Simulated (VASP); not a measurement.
# Al2O3 (R3m) in VASP: single point with LDA

Aim: the single point of Al2O3 with LDA.

Program: VASP 6.6.1. These are calculated values, not measurements. Logs are shortened: lines on timing, memory, paths and dates and some standing lists are left out, and cuts for length are marked.

### 1 The cell of the first run

The structure is trigonal, space group R3m (No. 160). Conventional cell: a = 3.002 Å, b = 3.002 Å, c = 17.300 Å, α = 90.00°, β = 90.00°, γ = 120.00°. Al (site symmetry 3m) has 6 O at 1.96 to 1.98 Å within 2.6 Å. Within 2.3 Å of Al (site symmetry 3m) lie 5 O at 1.73 to 1.96 Å. Within 2.3 Å of O (site symmetry 3m) lie 3 Al at 1.73 Å. O (site symmetry 3m) has 4 Al at 1.92 to 1.98 Å and 6 O at 2.56 to 2.61 Å within 2.7 Å. Within 2.6 Å of O (site symmetry 3m) lie 4 Al at 1.96 Å and 6 O at 2.56 to 2.60 Å.

### 2 Single point, LDA

Input file INCAR:

```
ALGO = Normal ; EDIFF = 1E-6
ENCUT = 600 ; GGA_COMPAT = F
ISIF = 2 ; ISMEAR = 0
LASPH = T ; LCHARG = T
LELF = T ; LREAL = F
LVHAR = T ; LWAVE = F
NBANDS = 20 ; NELM = 120
PREC = Accurate ; SIGMA = 0.01
```

Input file KPOINTS:

```
k-points
0
Gamma
  8 8 8
```

Input file POSCAR:

```
Al2O3
1.0
    1.5008432500      0.8665122500      5.7667137800
   -1.5008432500      0.8665122500      5.7667137800
    0.0000000000     -1.7330245100      5.7667137800
Al O
2 3
Direct
    0.8070612813      0.8070612813      0.8070612767
    0.3067396107      0.3067396107      0.3067396090
    0.9718274118      0.9718274118      0.9718274062
    0.4178758706      0.4178758706      0.4178758682
    0.1934948103      0.1934948103      0.1934948092
```

Potentials or basis: VASP PAW LDA potentials, release 64 (Al, O).

The run is started by

```console
cat potpaw_LDA.64/Al/POTCAR potpaw_LDA.64/O/POTCAR > POTCAR
mpirun -np 1 vasp_std > vasp.out
```

OUTCAR:

```text
EDIFF = 1E-6
   ENCUT = 600
   ISIF = 2
   ISMEAR = 0
   LASPH = T
   LREAL = F
   NELM = 120
   PREC = Accurate

 ion  position               nearest neighbor table
   1  0.807  0.807  0.807-   5 1.96   5 1.96   5 1.96   4 1.98   4 1.98   4 1.98   2 3.36   2 3.36
                             2 3.36
   2  0.307  0.307  0.307-   3 1.73   3 1.73   3 1.73   4 1.92   5 1.96   1 3.36   1 3.36   1 3.36

   3  0.972  0.972  0.972-   2 1.73   2 1.73   2 1.73
   4  0.418  0.418  0.418-   2 1.92   1 1.98   1 1.98   1 1.98
   5  0.193  0.193  0.193-   2 1.96   1 1.96   1 1.96   1 1.96

  LATTYP: Found a trigonal (rhomboedric) cell.
 ALAT       =     6.0214916558
 COS(alpha) =     0.8757511180

  Lattice vectors:

 A1 = (   1.5008432500,   0.8665122500,   5.7667137800)
 A2 = (  -1.5008432500,   0.8665122500,   5.7667137800)
 A3 = (   0.0000000000,  -1.7330245100,   5.7667137800)

Analysis of symmetry for initial positions (statically):
=====================================================================
 Subroutine PRICEL returns:
 Original cell was already a primitive cell.

 Routine SETGRP: Setting up the symmetry group for a
 trigonal (rhombohedral) supercell.

 Subroutine GETGRP returns: Found  6 space group operations
 (whereof  6 operations were pure point group operations)
 out of a pool of 12 trial point group operations.

The static configuration has the point symmetry C_3v.

Analysis of symmetry for dynamics (positions and initial velocities):
=====================================================================
 Subroutine PRICEL returns:
 Original cell was already a primitive cell.

 Routine SETGRP: Setting up the symmetry group for a
 trigonal (rhombohedral) supercell.

 Subroutine GETGRP returns: Found  6 space group operations
 (whereof  6 operations were pure point group operations)
 out of a pool of 12 trial point group operations.

The dynamic configuration has the point symmetry C_3v.

 Subroutine INISYM returns: Found  6 space group operations
 (whereof  6 operations are pure point group operations),
 and found     1 'primitive' translations

----------------------------------------------------------------------------------------

                                     Primitive cell

  volume of cell :      44.9976

  direct lattice vectors                    reciprocal lattice vectors
     1.500843250  0.866512250  5.766713780     0.333146050  0.192341962  0.057802996
    -1.500843250  0.866512250  5.766713780    -0.333146050  0.192341962  0.057802996
     0.000000000 -1.733024510  5.766713780     0.000000000 -0.384683923  0.057802996

  length of vectors
     6.021491656  6.021491656  6.021491657     0.389002451  0.389002451  0.389002452

  position of ions in fractional coordinates (direct lattice)
     0.807061281  0.807061281  0.807061277
     0.306739611  0.306739611  0.306739609
     0.971827412  0.971827412  0.971827406
     0.417875871  0.417875871  0.417875868
     0.193494810  0.193494810  0.193494809

  ion indices of the primitive-cell ions
   primitive index   ion index
                 1           1
                 2           2
                 3           3
                 4           4
                 5           5

----------------------------------------------------------------------------------------

 KPOINTS: k-points

Automatic generation of k-mesh.
 Grid dimensions read from file:
 generate k-points for:    8    8    8

 Generating k-lattice:

  Cartesian coordinates                     Fractional coordinates (reciprocal lattice)
     0.041643256  0.024042745  0.007225375     0.125000000  0.000000000 -0.000000000
    -0.041643256  0.024042745  0.007225375     0.000000000  0.125000000 -0.000000000
     0.000000000 -0.048085490  0.007225374     0.000000000  0.000000000  0.125000000

  Length of vectors
     0.048625306  0.048625306  0.048625306

  Shift w.r.t. Gamma in fractional coordinates (k-lattice)
     0.000000000  0.000000000  0.000000000

 Subroutine IBZKPT returns following result:
 ===========================================

 Found     65 irreducible k-points:

 Following reciprocal coordinates:
            Coordinates               Weight
  0.000000  0.000000  0.000000      1.000000
  0.125000  0.000000  0.000000      6.000000
  0.250000  0.000000  0.000000      6.000000
  0.375000 -0.000000 -0.000000      6.000000
  0.500000  0.000000  0.000000      3.000000
  0.125000  0.125000  0.000000      6.000000
[... 16 lines left out ...]
  0.250000  0.125000  0.125000      6.000000
  0.375000  0.125000  0.125000      6.000000
 [... further k-points ...]
   k-points           NKPTS =     65   k-points in BZ     NKDIM =     65   number of bands    NBANDS=     20
   number of dos      NEDOS =    301   number of ions     NIONS =      5
   total plane-waves  NPLWV = 110592
   dimension x,y,z NGX =    48 NGY =   48 NGZ =   48
   dimension x,y,z NGXF=    96 NGYF=   96 NGZF=   96
   ions per type =               2   3
   NGX,Y,Z   is equivalent  to a cutoff of  13.25, 13.25, 13.25 a.u.
   NGXF,Y,Z  is equivalent  to a cutoff of  26.50, 26.50, 26.50 a.u.
 SYSTEM =  unknown system
   PREC   = accura    normal or accurate (medium, high low for compatibility)
   ISTART =      0    job   : 0-new  1-cont  2-samecut
   ICHARG =      2    charge: 1-file 2-atom 10-const
   ISPIN  =      1    spin polarized calculation?
   LNONCOLLINEAR =      F non collinear calculations
   LSORBIT =      F    spin-orbit coupling
   LASPH  =      T    aspherical Exc in radial PAW
   ENCUT  =  600.0 eV  44.10 Ry    6.64 a.u.  12.03 12.03 12.03*2*pi/ulx,y,z
   NELM   =    120;   NELMIN=  2; NELMDL= -5     # of ELM steps
   EDIFF  = 0.1E-05   stopping-criterion for ELM
   LREAL  =      F    real-space projection
   EDIFFG = 0.1E-04   stopping-criterion for IOM
   NSW    =      0    number of steps for IOM
   IBRION =     -1    ionic relax: 0-MD 1-quasi-New 2-CG
   NFREE  =      0    steps in history (QN), initial steepest desc. (CG)
   ISIF   =      2    stress and relaxation
   ISYM   =      2    0-nonsym 1-usesym 2-fastsym
   POTIM  = 0.5000    time-step for ionic-motion
   TEBEG  =    0.0;   TEEND  =   0.0 temperature during run
   PSTRESS=    0.0 pullay stress
   NELECT =      24.0000    total number of electrons
   NUPDOWN=      -1.0000    fix difference up-down
   EMIN   =  10.00;   EMAX   =-10.00  energy-range for DOS
   EFERMI =   0.00;   METHOD = LEGACY
   ISMEAR =     0;   SIGMA  =   0.01  broadening in eV -4-tet -1-fermi 0-gaus
   EFERMI_NEDOS =   21; number of points for ismear=-14 and -15
   IALGO  =     38    algorithm
   IMIX   =      4    mixing-type and parameters
     AMIX     =   0.40;   BMIX     =  1.00
     AMIX_MAG =   1.60;   BMIX_MAG =  1.00
  volume/ion in A,a.u.               =       9.00        60.73
  Fermi-wavevector in a.u.,A,eV,Ry     =   1.327645  2.508886 23.982196  1.762642
  Thomas-Fermi vector in A             =   2.456942
   LORBIT       =      0    0 simple, 1 ext, 2 COOP (PROOUT), +10 PAW based schemes
   GGA     = CA    functional components
   LHFCALC =     F    Hartree Fock is set to
   AEXX    =    0.0000 exact exchange contribution
   IVDW    =     0    specifies the selected vdW correction
   LEPSILON=     F    determine dielectric tensor
   LRPA    =     F    only Hartree local field effects (RPA)
 non-spin polarized calculation
 Gauss-broadening in eV      SIGMA  =   0.01
  energy-cutoff  :      600.00
  volume of cell :       45.00
 maximum number of plane-waves:      1522
   NGX = 23   NGY = 23   NGZ = 23

 number of electron      24.0000000 magnetization

 Free energy of the ion-electron system (eV)
  ---------------------------------------------------
  ext. energy  EPLUGINS =         0.00000000
  ---------------------------------------------------
  free energy    TOTEN  =       -40.97052292 eV

  energy without entropy =      -40.97052292  energy(sigma->0) =      -40.97052292

 E-fermi :   6.1662     XC(G=0): -11.8383

 val. band max:        6.0248278744   @ k =   0.0000   0.0000   0.0000
 cond. band min:      10.2460006541   @ k =   0.0000   0.0000   0.0000
 fundamental gap:      4.2211727796
 Fermi energy:         6.1662213871

 k-point     1 :       0.0000    0.0000    0.0000
  band No.  band energies     occupation
      1     -13.5922      2.00000
      2     -11.7862      2.00000
      3     -10.6160      2.00000
      4       0.9581      2.00000
      5       1.5130      2.00000
      6       2.1166      2.00000
[... 12 lines left out ...]
     19      19.7274      0.00000
     20      19.7274      0.00000

 k-point     2 :       0.1250    0.0000    0.0000
  band No.  band energies     occupation
      1     -13.4258      2.00000
      2     -11.6946      2.00000
      3     -10.5473      2.00000
      4       0.5467      2.00000
      5       1.3746      2.00000
      6       2.0175      2.00000
[... 12 lines left out ...]
     19      19.6919      0.00000
     20      20.1467      0.00000

 k-point     3 :       0.2500    0.0000    0.0000
  band No.  band energies     occupation
      1     -12.9806      2.00000
      2     -11.4513      2.00000
      3     -10.4133      2.00000
      4      -0.3249      2.00000
      5       0.8915      2.00000
      6       1.7930      2.00000
[... 12 lines left out ...]
     19      19.9861      0.00000
     20      19.9870      0.00000

 k-point     4 :       0.3750   -0.0000   -0.0000
  band No.  band energies     occupation
      1     -12.4466      2.00000
      2     -11.1447      2.00000
      3     -10.3804      2.00000
      4      -1.1590      2.00000
      5       0.3695      2.00000
      6       1.1554      2.00000
[... 429 lines left out ...]
 k-point    23 :       0.2500    0.1250    0.1250
  band No.  band energies     occupation
      1     -13.3803      2.00000
      2     -11.8508      2.00000
      3     -10.4233      2.00000
      4       0.4038      2.00000
      5       1.4302      2.00000
      6       2.0170      2.00000
[... 12 lines left out ...]
     19      19.7499      0.00000
     20      20.0969      0.00000

 k-point    24 :       0.3750    0.1250    0.1250
  band No.  band energies     occupation
      1     -12.9335      2.00000
      2     -11.5904      2.00000
      3     -10.3184      2.00000
      4      -0.2184      2.00000
      5       0.9504      2.00000
      6       1.7889      2.00000
[... 12 lines left out ...]
     19      20.0783      0.00000
     20      20.3417      0.00000

 [... further k-points ...]

------------------------ aborting loop because EDIFF is reached ----------------------------------------

  FORCE on cell =-STRESS in cart. coord.  units (eV):
  Direction    XX          YY          ZZ          XY          YZ          ZX
  --------------------------------------------------------------------------------------
  -------------------------------------------------------------------------------------
  Total       -0.8209333     -0.8209333     -1.2042829      0.0000000      0.0000000      0.0000000
  in kB      -29.2299962    -29.2299961    -42.8794684      0.0000000      0.0000000      0.0000000
  external PRESSURE =     -33.7798202 kB  Pullay stress =       0.0000000 kB

 VOLUME and BASIS-vectors are now :
 -----------------------------------------------------------------------------
  energy-cutoff  :      600.00
  volume of cell :       45.00
      direct lattice vectors                 reciprocal lattice vectors
     1.500843250  0.866512250  5.766713780     0.333146050  0.192341962  0.057802996
    -1.500843250  0.866512250  5.766713780    -0.333146050  0.192341962  0.057802996
     0.000000000 -1.733024510  5.766713780     0.000000000 -0.384683923  0.057802996

 POSITION                                       TOTAL-FORCE (eV/Angst)
 -----------------------------------------------------------------------------------
      0.00000     -0.00000     13.96227         0.000000      0.000000     -0.020242
      0.00000     -0.00000      5.30664         0.000000     -0.000000      0.002322
      0.00000     -0.00000     16.81275         0.000000      0.000000     -0.001931
      0.00000     -0.00000      7.22931         0.000000     -0.000000      0.015068
      0.00000     -0.00000      3.34749         0.000000     -0.000000      0.004782
 -----------------------------------------------------------------------------------
    total drift:                               -0.000000     -0.000018     -0.000131

  FREE ENERGIE OF THE ION-ELECTRON SYSTEM (eV)
  ---------------------------------------------------
  free  energy   TOTEN  =       -40.9705229235 eV

  energy  without entropy=      -40.9705229235  energy(sigma->0) =      -40.97052292
```

It took 4.2 min on 1 thread of Intel Xeon 8481C, shared host; peak memory 0.27 GiB.

Results:

* Free energy: -40.9705 eV
* Pressure: -3.4 GPa
* Largest force: 0.020 eV/Å
* Band gap on the k mesh: 4.22 eV

Forces on the atoms (eV/Å):
```
Al   0.000  0.000 -0.020
Al   0.000  0.000  0.002
O    0.000  0.000 -0.002
O    0.000  0.000  0.015
O    0.000  0.000  0.005
```

Levels at points of the mesh, in eV from the valence-band top:
```csv
k point,band 9,band 10,band 11,band 12,band 13,band 14,band 15,band 16
"(0.00, 0.00, 0.00)",-1.93,-1.04,-1.04,0.00,4.22,7.51,7.68,12.22
"(0.50, 0.00, 0.00)",-2.95,-2.39,-1.16,-0.90,6.71,7.91,9.42,11.35
"(0.50, 0.50, 0.00)",-2.60,-2.40,-1.45,-1.21,6.52,7.99,8.99,11.64
"(0.50, 0.50, 0.50)",-1.86,-1.80,-1.10,-1.10,5.67,6.38,7.45,12.15
```

Caveat: the cell stands under tension. A k mesh can miss the band edges.
